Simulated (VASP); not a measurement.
Input of a VASP 6.6.1 run:

Contents of INCAR:

```
SYSTEM = Cu
PREC = Accurate
ENCUT = 600
EDIFF = 1E-6
ISMEAR = -1
SIGMA = 0.05
LREAL = .FALSE.
LASPH = .TRUE.
NELM = 120
ALGO = Normal
ISIF = 2
LWAVE = .FALSE.
LCHARG = .FALSE.
GGA = PS
NBANDS = 18
GGA_COMPAT = .FALSE.
```

Contents of KPOINTS:

```
regular mesh
0
G
  10 10 6
  0 0 0
```

Contents of POSCAR:

```
Cu
1.0
    2.5035167569      0.0000000000      0.0000000000
   -1.2517583785      2.1681091103      0.0000000000
    0.0000000000      0.0000000000      4.0616272155
Cu
2
Direct
    0.3333333333      0.6666666667      0.2500000000
    0.6666666667      0.3333333333      0.7500000000
```

Potentials or basis: VASP PAW PBE potentials, release 64 (Cu).

The run is started by

```sh
$ cat potpaw_PBE.64/Cu/POTCAR > POTCAR
$ mpirun -np 1 vasp_std > vasp.out
```

Problem. What does it give for the band gap on the k mesh?

Solution. Zero (bands 11 and 12 overlap by 5.21 eV).

Problem. Predict the pressure.

Solution. 5.8 GPa.

Caveat: the cell stands under pressure; the PAW data sets were made with another functional, which shifts forces and pressure a little.

Timing: the PBEsol single point behind this (2 atoms in its input) took 18 s (wall time) on one MPI rank of Intel Xeon (Emerald Rapids). The host was shared, so the time is rough.
